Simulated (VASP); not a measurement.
# Pt: single point with PBEsol

Pt:

```
Pt
1.0
    -1.56442    1.56442    1.58422
     1.56442   -1.56442    1.58422
     1.60402    1.60402   -1.58422
Pt
1
Direct
  0.00000 0.00000 0.00000
```

This cell differs from its parent crystal: strain +0.0250 x Voigt [0, 0, 0, 0, 0, 1].

| Quantity | Value |
| --- | --- |
| Program | VASP 6.6.1 |
| Task | single point |
| Functional | PBEsol |
| Potentials or basis | VASP PAW PBE potentials, release 64 (Pt) |
| Cutoff | 520 eV |
| k mesh | 22 × 22 × 22 |
| Occupations | gaussian, width 0.15 eV |
| Spin | no spin polarisation |

```
Pressure               : -11.1 GPa
Band gap on the k mesh : zero (bands 5 and 6 overlap by 2.22 eV)
```

Stress tensor (GPa, compression positive):
```
-11.12  -3.58   0.00
 -3.58 -11.12   0.00
  0.00   0.00 -11.01
```

Levels at points of the mesh, in eV from the Fermi level:
| k point | band 1 | band 2 | band 3 | band 4 | band 5 | band 6 | band 7 | band 8 | band 9 | band 10 |
| --- | --- | --- | --- | --- | --- | --- | --- | --- | --- | --- |
| (0.00, 0.00, 0.00) | -9.48 | -3.61 | -3.44 | -3.26 | -0.94 | -0.93 | 16.88 | 17.11 | 17.32 | 27.02 |
| (0.50, 0.00, 0.00) | -6.51 | -4.85 | -1.13 | -0.63 | 0.24 | 1.05 | 6.24 | 13.21 | 15.81 | 24.01 |
| (0.50, 0.50, 0.00) | -6.47 | -4.77 | -1.22 | -0.75 | 0.42 | 1.16 | 6.54 | 13.10 | 15.59 | 23.57 |
| (0.00, 0.00, 0.50) | -6.56 | -4.93 | -1.04 | -0.51 | 0.07 | 0.96 | 5.92 | 13.41 | 15.95 | 24.47 |
| (0.50, 0.50, 0.50) | -6.00 | -5.99 | 0.38 | 0.54 | 0.71 | 7.61 | 7.61 | 7.63 | 12.66 | 18.93 |

Run time: 100 s on 1 thread of AMD EPYC 9R45 96-Core Processor (Zen 5) (shared host), peak memory 0.33 GiB.

Caveat: the cell differs from its parent crystal (strain +0.0250 x Voigt [0, 0, 0, 0, 0, 1]); the cell stands under tension; the PAW data sets were made with another functional, which shifts forces and pressure a little; spin-orbit coupling is left out, which moves the levels of the heavy elements.
